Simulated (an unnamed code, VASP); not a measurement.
# Zr3Si: VASP beside the unnamed code

```
CELL_PARAMETERS angstrom
4.25729 0.00000 0.00000
0.00000 4.25729 0.00000
0.00000 0.00000 4.25729
ATOMIC_POSITIONS crystal
Zr 0.00000 0.50000 0.50000
Zr 0.50000 0.50000 0.00000
Zr 0.50000 0.00000 0.50000
Si 0.00000 0.00000 0.00000
```

Alike in both runs: task single point; functional PBEsol; k mesh 8 × 8 × 8; occupations gaussian, width 0.05 eV; no spin polarisation.

|  | VASP | unnamed code |
| --- | --- | --- |
| version | VASP 6.6.1 | unnamed code |
| potentials or method | VASP PAW PBE potentials, release 64 (Zr_sv, Si) | scalar-relativistic, plane waves, PAW |
| plane-wave cutoff (eV) | 520 | 420 |
| valence electrons in the cell | 40 | 40 |

The unnamed code gave:

```
pressure (GPa) : 0.0
```

**Question.** Estimate VASP's values.

**Answer.** Pressure (GPa): 0.1.

VASP's potentials were made for PBE, not for PBEsol.
